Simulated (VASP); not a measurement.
Input of a VASP 6.6.1 run:

File INCAR:

```
ALGO = Normal ; EDIFF = 1E-6
ENCUT = 520 ; GGA = PE
ISIF = 2 ; ISMEAR = 1
LASPH = True ; LCHARG = False
LREAL = False ; LWAVE = False
NBANDS = 35 ; NELM = 80
PREC = Accurate ; SIGMA = 0.1
```

The input KPOINTS:

```
k-points
0
Gamma
  6 6 6
```

File POSCAR:

```
ZnMo3
1.0
    3.9431540000      0.0000000000      0.0000000000
    0.0000000000      3.9431540000      0.0000000000
    0.0000000000      0.0000000000      3.9431540000
Mo Zn
3 1
Direct
    0.5000000000      0.5000000000      0.0000000000
    0.5000000000      0.0000000000      0.5000000000
    0.0000000000      0.5000000000      0.5000000000
    0.0000000000      0.0000000000      0.0000000000
```

Potentials or basis: VASP PAW PBE potentials, release 64 (Mo_sv, Zn).

Run with:

```bash
$ cat potpaw_PBE.64/Mo_sv/POTCAR potpaw_PBE.64/Zn/POTCAR > POTCAR
$ mpirun -np 1 vasp_std > vasp.out
```

Task: Estimate the pressure.

Result: -1.0 GPa.

Task: What does it give for the band gap on the k mesh?

Result: Zero (bands 27 and 28 overlap by 1.47 eV).

The PBE single point behind this (4 atoms in its input) took 37 s of wall time on one MPI rank of Intel Xeon Platinum 8259CL (Skylake/Cascade Lake). The host was shared, so the time is rough.
